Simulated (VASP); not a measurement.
Runs of VASP 6.6.1 on ZnCu. The structure is that of space group Pm-3m (No. 221), or close to it. The cells are those of the table. 

| task | cell | gap on the mesh (eV) | pressure (GPa) |
| --- | --- | --- | --- |
| electric field gradients | a = 3.003 Å, 2 atoms | none | -3.6 |
| electric field gradients | a = 2.965 Å, 2 atoms | none | 0.4 |
| electric field gradients | a = 2.945 Å, 2 atoms | none | 2.8 |
| electric field gradients | a = 2.925 Å, 2 atoms | none | (a) |
| single point | a = 3.003 Å, 2 atoms | none | -3.6 |
| electric field gradients | a = 2.885 Å, 2 atoms | none | 11.9 |
| single point | a = 2.965 Å, 2 atoms | none | 0.4 |
| single point | a = 2.885 Å, 2 atoms | none | 11.9 |

Alike in all rows: level PBE; potentials or basis VASP PAW PBE potentials, release 64 (Zn, Cu); no spin polarisation; k mesh 14 × 14 × 14; cutoff (eV) 520; smearing fermi-dirac 0.08 eV.

Task: Fill in the values left out.

Result: (a) 5.5.

Caveats: the cell stands under pressure (at least some runs); the cell stands under tension (at least some runs).

A gap of «none» marks levels without a gap at the run's occupations.

Cost: 8 timed runs behind this (inputs of 2 atoms) took 33 to 40 s of wall time each (median 38 s), on one MPI rank of AMD EPYC 7R13 (Zen 3). Launch command: `mpirun -np 1 vasp_std > vasp.out`. The hosts were shared with other jobs, which can slow a run.
